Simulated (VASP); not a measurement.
# Ca4Dy (P4/mmm) in VASP: further runs

Runs on Ca4Dy. Level: PBE. Tasks: single point.

Program: VASP 6.6.1. These are calculated values, not measurements. Logs are shortened: lines on timing, memory, paths and dates and some standing lists are left out, and cuts for length are marked.

### 1 The cell of the first run

It takes space group P4/mmm (No. 123, tetragonal). Conventional cell: a = 4.711 Å, b = 4.711 Å, c = 9.192 Å, α = 90.00°, β = 90.00°, γ = 90.00°. Within 4.4 Å of Ca (site symmetry mmm) lie 8 Ca at 3.33 to 3.71 Å. Within 4.8 Å of Ca (site symmetry 4mm) lie 9 Ca at 3.47 to 4.71 Å and 4 Dy at 3.76 Å. Dy (site symmetry 4/mmm) has 8 Ca at 3.76 Å and 4 Dy at 4.71 Å within 4.9 Å.

The cell was generated, and may not be a known phase.

### 2 Single point, PBE

INCAR

```
PREC = Accurate ; ENCUT = 500
EDIFF = 1E-6 ; ISMEAR = 0
SIGMA = 0.1 ; LREAL = False
LASPH = True ; NELM = 200
ALGO = Normal ; ISIF = 2
LWAVE = False ; LCHARG = False
GGA = PE ; NBANDS = 32
GGA_COMPAT = False ; LMAXMIX = 6
```

KPOINTS

```
regular mesh
0
Gamma
  8 8 4
```

POSCAR

```
Ca4Dy
1.0
    4.7105941036      0.0000000000      0.0000000000
    0.0000000000      4.7105941036      0.0000000000
    0.0000000000      0.0000000000      9.1916028335
Ca Dy
4 1
Direct
    0.0000000000      0.5000000000      0.5000000000
    0.5000000000      0.0000000000      0.5000000000
    0.0000000000      0.0000000000      0.1886104753
    0.0000000000      0.0000000000      0.8113895247
    0.5000000000      0.5000000000      0.0000000000
```

Potentials or basis: VASP PAW PBE potentials, release 64 (Ca_sv, Dy_3), 4f in core.

Started as:

```sh
> cat potpaw_PBE.64/Ca_sv/POTCAR potpaw_PBE.64/Dy_3/POTCAR > POTCAR
> mpirun -np 1 vasp_std > vasp.out
```

OUTCAR:

```text
PREC = Accurate
   ENCUT = 500
   EDIFF = 1E-6
   ISMEAR = 0
   LREAL = False
   LASPH = True
   NELM = 200
   ISIF = 2
   GGA = PE

 ion  position               nearest neighbor table
   1  0.000  0.500  0.500-
   2  0.500  0.000  0.500-
   3  0.000  0.000  0.189-
   4  0.000  0.000  0.811-
   5  0.500  0.500  0.000-

  LATTYP: Found a simple tetragonal cell.
 ALAT       =     4.7105941036
 C/A-ratio  =     1.9512619070

  Lattice vectors:

 A1 = (   4.7105941036,   0.0000000000,   0.0000000000)
 A2 = (   0.0000000000,   4.7105941036,   0.0000000000)
 A3 = (   0.0000000000,   0.0000000000,   9.1916028335)

Analysis of symmetry for initial positions (statically):
=====================================================================
 Subroutine PRICEL returns:
 Original cell was already a primitive cell.

 Routine SETGRP: Setting up the symmetry group for a
 simple tetragonal supercell.

 Subroutine GETGRP returns: Found 16 space group operations
 (whereof 16 operations were pure point group operations)
 out of a pool of 16 trial point group operations.

The static configuration has the point symmetry D_4h.

Analysis of symmetry for dynamics (positions and initial velocities):
=====================================================================
 Subroutine PRICEL returns:
 Original cell was already a primitive cell.

 Routine SETGRP: Setting up the symmetry group for a
 simple tetragonal supercell.

 Subroutine GETGRP returns: Found 16 space group operations
 (whereof 16 operations were pure point group operations)
 out of a pool of 16 trial point group operations.

The dynamic configuration has the point symmetry D_4h.

 Subroutine INISYM returns: Found 16 space group operations
 (whereof 16 operations are pure point group operations),
 and found     1 'primitive' translations

----------------------------------------------------------------------------------------

                                     Primitive cell

  volume of cell :     203.9589

  direct lattice vectors                    reciprocal lattice vectors
     4.710594104  0.000000000  0.000000000     0.212287448  0.000000000  0.000000000
     0.000000000  4.710594104  0.000000000     0.000000000  0.212287448  0.000000000
     0.000000000  0.000000000  9.191602833     0.000000000  0.000000000  0.108794953

  length of vectors
     4.710594104  4.710594104  9.191602833     0.212287448  0.212287448  0.108794953

[... 76 lines left out ...]
 SYSTEM =  unknown system
   PREC   = accura    normal or accurate (medium, high low for compatibility)
   ISTART =      0    job   : 0-new  1-cont  2-samecut
   ICHARG =      2    charge: 1-file 2-atom 10-const
   ISPIN  =      1    spin polarized calculation?
   LNONCOLLINEAR =      F non collinear calculations
   LSORBIT =      F    spin-orbit coupling
   LASPH  =      T    aspherical Exc in radial PAW
   ENCUT  =  500.0 eV  36.75 Ry    6.06 a.u.   8.59  8.59 16.76*2*pi/ulx,y,z
   NELM   =    200;   NELMIN=  2; NELMDL= -5     # of ELM steps
   EDIFF  = 0.1E-05   stopping-criterion for ELM
   LREAL  =      F    real-space projection
[... 7 lines left out ...]
   TEBEG  =    0.0;   TEEND  =   0.0 temperature during run
   PSTRESS=    0.0 pullay stress
   NELECT =      49.0000    total number of electrons
   NUPDOWN=      -1.0000    fix difference up-down
   EMIN   =  10.00;   EMAX   =-10.00  energy-range for DOS
   EFERMI =   0.00;   METHOD = LEGACY
   ISMEAR =     0;   SIGMA  =   0.10  broadening in eV -4-tet -1-fermi 0-gaus
   EFERMI_NEDOS =   21; number of points for ismear=-14 and -15
   IALGO  =     38    algorithm
   IMIX   =      4    mixing-type and parameters
     AMIX     =   0.40;   BMIX     =  1.00
     AMIX_MAG =   1.60;   BMIX_MAG =  1.00
  volume/ion in A,a.u.               =      40.79       275.28
  Fermi-wavevector in a.u.,A,eV,Ry     =   1.017715  1.923202 14.092138  1.035743
  Thomas-Fermi vector in A             =   2.151131
   LORBIT       =      0    0 simple, 1 ext, 2 COOP (PROOUT), +10 PAW based schemes
   GGA     = PE    functional components
   LHFCALC =     F    Hartree Fock is set to
   AEXX    =    0.0000 exact exchange contribution
   IVDW    =     0    specifies the selected vdW correction
   LEPSILON=     F    determine dielectric tensor
   LRPA    =     F    only Hartree local field effects (RPA)
 non-spin polarized calculation
 Gauss-broadening in eV      SIGMA  =   0.10
  energy-cutoff  :      500.00
  volume of cell :      203.96
 maximum number of plane-waves:      5218
 NGX is ok and might be reduce to    36

 number of electron      49.0000003 magnetization

 Free energy of the ion-electron system (eV)
  ---------------------------------------------------
  ext. energy  EPLUGINS =         0.00000000
  ---------------------------------------------------
  free energy    TOTEN  =       -10.40126872 eV

  energy without entropy =      -10.36566188  energy(sigma->0) =      -10.38346530

 E-fermi :   1.9394     XC(G=0):  -8.0155

 val. band max:        1.9393495761   @ k =   0.5000   0.5000   0.2500
 cond. band min:       1.9623569039   @ k =   0.5000   0.3750   0.2500
 fundamental gap:      0.0230073278
 Fermi energy:         1.9394464730

 k-point     1 :       0.0000    0.0000    0.0000
  band No.  band energies     occupation
      1     -39.8590      2.00000
      2     -39.7900      2.00000
      3     -39.7246      2.00000
      4     -39.7146      2.00000
      5     -22.5749      2.00000
      6     -22.4843      2.00000
[... 829 lines left out ...]
     31       3.3599      0.00000
     32       3.6701      0.00000

 [... further k-points ...]
[... 5 lines left out ...]
  --------------------------------------------------------------------------------------
  -------------------------------------------------------------------------------------
  Total        0.0813743      0.0813743      0.0804826      0.0000000      0.0000000      0.0000000
  in kB        0.6392275      0.6392275      0.6322225      0.0000000      0.0000000      0.0000000
  external PRESSURE =       0.6368925 kB  Pullay stress =       0.0000000 kB

 VOLUME and BASIS-vectors are now :
 -----------------------------------------------------------------------------
  energy-cutoff  :      500.00
  volume of cell :      203.96
      direct lattice vectors                 reciprocal lattice vectors
     4.710594104  0.000000000  0.000000000     0.212287448  0.000000000  0.000000000
     0.000000000  4.710594104  0.000000000     0.000000000  0.212287448  0.000000000
     0.000000000  0.000000000  9.191602833     0.000000000  0.000000000  0.108794953

 POSITION                                       TOTAL-FORCE (eV/Angst)
 -----------------------------------------------------------------------------------
      0.00000      2.35530      4.59580        -0.000000     -0.000000      0.000000
      2.35530      0.00000      4.59580        -0.000000     -0.000000      0.000000
      0.00000      0.00000      1.73363        -0.000000     -0.000000      0.005195
      0.00000      0.00000      7.45797         0.000000      0.000000     -0.005195
      2.35530      2.35530      0.00000        -0.000000     -0.000000      0.000000
 -----------------------------------------------------------------------------------
    total drift:                                0.000000      0.000000      0.000000

  FREE ENERGIE OF THE ION-ELECTRON SYSTEM (eV)
  ---------------------------------------------------
  free  energy   TOTEN  =       -10.4012687196 eV

  energy  without entropy=      -10.3656618802  energy(sigma->0) =      -10.38346530
```

Run time: 3 min. Hardware: 1 thread of AMD EPYC 9R45 (Zen 5), shared host; peak memory 0.4 GiB.

Results:

* Free energy: -10.4013 eV
* Pressure: 0.1 GPa
* Largest force: 0.005 eV/Å
* Band gap on the k mesh: zero (an odd number of electrons rules out a gap without spin polarisation)

Forces on the atoms (eV/Å):
```
Ca   0.000  0.000  0.000
Ca   0.000  0.000  0.000
Ca   0.000  0.000  0.005
Ca   0.000  0.000 -0.005
Dy   0.000  0.000  0.000
```

Caveat: spin-orbit coupling is left out, which moves the levels of the heavy elements; the 4f electrons are frozen in the core, so they carry no moment and show no levels. Spin polarisation is off, so any magnetic state and its effect on volume and gap are missing.

### 3 Single point, PBE

This run uses another cell than the first one, of 40.88 Å³/atom.

INCAR

```
SYSTEM = Ca4Dy
PREC = Accurate
ENCUT = 500
EDIFF = 1E-6
ISMEAR = 0
SIGMA = 0.1
LREAL = .False.
LASPH = .True.
NELM = 200
ALGO = Normal
ISIF = 2
LWAVE = .False.
LCHARG = .True.
GGA = PE
LELF = .True.
LVHAR = .True.
NBANDS = 32
GGA_COMPAT = .False.
LMAXMIX = 6
```

KPOINTS

```
regular mesh
0
Gamma
  8 8 4
  0 0 0
```

POSCAR

```
Ca4Dy
1.0
    4.7133375359      0.0000000000      0.0000000000
    0.0000000000      4.7133375359      0.0000000000
    0.0000000000      0.0000000000      9.2012916191
Ca Dy
4 1
Direct
    0.0000000000      0.5000000000      0.5000000000
    0.5000000000      0.0000000000      0.5000000000
    0.0000000000      0.0000000000      0.1885804800
    0.0000000000      0.0000000000      0.8114195200
    0.5000000000      0.5000000000      0.0000000000
```

Potentials or basis: VASP PAW PBE potentials, release 64 (Ca_sv, Dy_3), 4f in core.

Started as:

```sh
> cat potpaw_PBE.64/Ca_sv/POTCAR potpaw_PBE.64/Dy_3/POTCAR > POTCAR
> mpirun -np 1 vasp_std > vasp.out
```

Run time: 3 min. Hardware: 1 thread of AMD EPYC 9R45 (Zen 5), shared host; peak memory 0.4 GiB.

The run converged. Its results:

- Free energy: -10.4015 eV
- Pressure: 0.0 GPa
- Largest force: 0.005 eV/Å
- Band gap on the k mesh: zero (an odd number of electrons rules out a gap without spin polarisation)

Forces on the atoms (eV/Å):
```
Ca   0.000  0.000  0.000
Ca   0.000  0.000  0.000
Ca   0.000  0.000  0.005
Ca   0.000  0.000 -0.005
Dy   0.000  0.000  0.000
```

Levels at points of the mesh, in eV from the Fermi level:
```
           k point  band 23  band 24  band 25  band 26  band 27  band 28
(0.00, 0.00, 0.00)    -0.51    -0.42     0.35     1.01     1.12     1.12
(0.50, 0.00, 0.00)    -0.99    -0.53    -0.30     0.52     0.95     0.98
(0.50, 0.50, 0.00)    -0.53    -0.03    -0.02     0.19     0.19     0.21
(0.00, 0.00, 0.50)    -0.42    -0.36    -0.14     1.07     1.16     1.16
(0.50, 0.00, 0.50)    -1.52    -0.22    -0.19     0.51     0.92     0.95
(0.50, 0.50, 0.50)    -0.63    -0.22     0.02     0.07     0.07     0.42
```

Caveat: spin-orbit coupling is left out, which moves the levels of the heavy elements; the 4f electrons are frozen in the core, so they carry no moment and show no levels.

(Continued in part 2 of 2.)

The gap in the log of VASP goes by the Fermi energy; the results here count the filled bands.